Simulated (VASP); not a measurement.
Input of a VASP 6.6.1 run:

POSCAR

```
CaH4
1.0
   -1.9112509037      1.9112509037      2.9753898473
    1.9112509037     -1.9112509037      2.9753898473
    1.9112509037      1.9112509037     -2.9753898473
Ca H
1 4
Direct
    0.0000000000      0.0000000000      0.0000000000
    0.4355516206      0.4355516206      0.0000000000
    0.5644483794      0.5644483794      0.0000000000
    0.2500000000      0.7500000000      0.5000000000
    0.7500000000      0.2500000000      0.5000000000
```

The input INCAR.step1:

```
PREC = Accurate
ENCUT = 550
ISMEAR = 0
SIGMA = 0.02
LREAL = False
LASPH = True
NELM = 120
NBANDS = 15
GGA = PE
ALGO = Normal
EDIFF = 1E-5
LWAVE = True
LCHARG = False
GGA_COMPAT = False
```

INCAR.step2

```
PREC = Accurate
ENCUT = 550
EDIFF = 1E-6
ISMEAR = 0
SIGMA = 0.02
LREAL = False
LASPH = True
NELM = 120
ALGO = Normal
ISIF = 2
LWAVE = False
LCHARG = True
METAGGA = R2SCAN
LMIXTAU = True
LELF = True
LVHAR = True
NBANDS = 15
ISTART = 1
GGA_COMPAT = False
```

File KPOINTS:

```
regular mesh
0
Gamma
  10 10 10
```

Potentials or basis: VASP PAW PBE potentials, release 64 (Ca_sv, H).

Launch:

```sh
$ cat potpaw_PBE.64/Ca_sv/POTCAR potpaw_PBE.64/H/POTCAR > POTCAR
$ cp INCAR.step1 INCAR
$ mpirun -np 1 vasp_std > vasp.out
$ cp INCAR.step2 INCAR
$ mpirun -np 1 vasp_std > vasp.out
```

Problem. Estimate the largest force.

Solution. 0.346 eV/Å.

Problem. Predict the band gap on the k mesh.

Solution. 1.82 eV (least direct gap 3.10 eV).

Problem. What does it give for the pressure?

Solution. -0.6 GPa.

Stress tensor (GPa, compression positive):
```
-0.28  0.00  0.00
 0.00 -0.28  0.00
 0.00  0.00 -1.36
```

Caveat: the PAW data sets were made with another functional, which shifts forces and pressure a little. A k mesh can miss the band edges.

Timing: the r2SCAN single point behind this (5 atoms in its input) took 2.7 min of wall time on one MPI rank of Intel Xeon (Emerald Rapids). The host was shared with other jobs, which can slow a run.
